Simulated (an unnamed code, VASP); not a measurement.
# One calculation of CoO, two programs

File INCAR:

```
PREC = Accurate
ENCUT = 600
EDIFF = 1E-6
ISMEAR = 1
SIGMA = 0.15
LREAL = F
LASPH = T
NELM = 200
ALGO = Normal
ISIF = 2
LWAVE = F
LCHARG = F
ISPIN = 2
MAGMOM = 2.5 0
LORBIT = 11
LMAXMIX = 4
GGA = CA
NBANDS = 18
GGA_COMPAT = F
```

KPOINTS

```
Automatic mesh
0
Gamma
  11 11 11
```

File POSCAR:

```
CoO
1.0
   -1.5278443810      1.5278443810      2.1349781274
    1.5278443810     -1.5278443810      2.1349781274
    1.5278443810      1.5278443810     -2.1349781274
Co O
1 1
Direct
    0.0000000000      0.0000000000      0.0000000000
    0.5000000000      0.5000000000      0.0000000000
```

Input for the unnamed code:

```yaml
crystal:
  lattice:
    - [-1.5278443809608273, 1.5278443809608273, 2.1349781273812605]
    - [1.5278443809608273, -1.5278443809608273, 2.1349781273812605]
    - [1.5278443809608273, 1.5278443809608273, -2.1349781273812605]
  atoms:
    - { symbol: Co, position: [0.0, 0.0, 0.0], spin: 2.5 }
    - { symbol: O, position: [0.5, 0.5, 0.0] }
kpoints:
  mp_grid:
    grid: [11, 11, 11]
hamiltonian:
  xc: lda
  pseudopotentials:
    kind: all_electron
    lapw: {}
magnetization:
  spin_polarized: true
scf:
  occupations:
    method: cold
    width: 0.15
```

Alike in both runs: task single point; functional LDA; k mesh 11 × 11 × 11; collinear spin.

|  | VASP | unnamed code |
| --- | --- | --- |
| version | VASP 6.6.1 | unnamed code |
| potentials or method | VASP PAW LDA potentials, release 64 (Co, O), cutoff 600 eV | all-electron (LAPW or listed datasets) |
| occupations | methfessel-paxton of order 1, width 0.15 eV | cold, width 0.15 eV |

|  | VASP | unnamed code | unnamed code less VASP |
| --- | --- | --- | --- |
| net moment per atom (μB) | 1.44 | 1.48 | +0.043 |
| size of the moment on the site where the two differ most (μB) | 2.49 | 2.58 | +0.085 |

LDA's correlation is that of Perdew and Zunger in VASP and of Perdew and Wang (1992) in the unnamed code. Site moments also hang on the region over which each program counts them. The unnamed code ran all-electron here, and VASP with PAW potentials. The unnamed code's warnings: stability check not made.

Run times:

- unnamed code: 59 s of wall time on 1 thread of an Arm Neoverse V1.

Each run was timed once on a shared host, so it is rough. A time includes anything else that the run computed. The unnamed code was a development build. These times show the scale of the cost.
